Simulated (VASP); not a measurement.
Write the native input for VASP 6.6.1 that does the following.

| Property | Result |
| --- | --- |
| Task | single point |
| Functional | r2SCAN |
| Potentials or basis | VASP PAW PBE potentials, release 64 (I) |
| Cutoff | 520 eV |
| k mesh | 18 × 18 × 18 |
| Occupations | gaussian, width 0.1 eV |
| Spin | no spin polarisation |
| Dipole correction | no |
| Further INCAR settings | ALGO = Normal; EDIFF = 1e-06; NBANDS = 10 |

The system is I.

```
I
1.0
    -1.67856    1.67856    4.17004
     1.67856   -1.67856    4.17004
     1.67856    1.67856   -4.17004
I
1
Direct
  0.00000 0.00000 0.00000
```

This cell differs from its parent crystal: strained.

These files were run (other wordings do the same):

POSCAR

```
I
1.0
   -1.6785634877      1.6785634877      4.1700439662
    1.6785634877     -1.6785634877      4.1700439662
    1.6785634877      1.6785634877     -4.1700439662
I
1
Direct
    0.0000000000      0.0000000000      0.0000000000
```

INCAR.step1

```
  ALGO = Normal
  EDIFF = 1E-4
  ENCUT = 520
  GGA = PE
  ISMEAR = 0
  LASPH = T
  LCHARG = F
  LREAL = F
  LWAVE = T
  NBANDS = 10
  NELM = 100
  PREC = Accurate
  SIGMA = 0.1
```

INCAR.step2

```
  ALGO = Normal
  EDIFF = 1E-6
  ENCUT = 520
  ISIF = 2
  ISMEAR = 0
  ISTART = 1
  LASPH = T
  LCHARG = F
  LMIXTAU = T
  LREAL = F
  LWAVE = F
  METAGGA = R2SCAN
  NBANDS = 10
  NELM = 100
  PREC = Accurate
  SIGMA = 0.1
```

KPOINTS

```
k-points
0
Gamma
  18 18 18
```

Potentials or basis: VASP PAW PBE potentials, release 64 (I).

Launch:

```bash
$ cat potpaw_PBE.64/I/POTCAR > POTCAR
$ cp INCAR.step1 INCAR
$ mpirun -np 1 vasp_std > vasp.out
$ cp INCAR.step2 INCAR
$ mpirun -np 1 vasp_std > vasp.out
```

It gave:

```json
{
  "Pressure": "-2.4 GPa",
  "Band gap on the k mesh": "zero (an odd number of electrons rules out a gap without spin polarisation)"
}
```

Caveat: the cell differs from its parent crystal (strained); the PAW data sets were made with another functional, which shifts forces and pressure a little; spin-orbit coupling is left out, which moves the levels of the heavy elements; an odd number of electrons without spin polarisation forces a metal; a magnetic or distorted state may lie lower.

Run time: 34 min on 1 thread of Oxide Virtual Turin-like Processor, with other jobs on the host, peak memory 0.34 GiB.
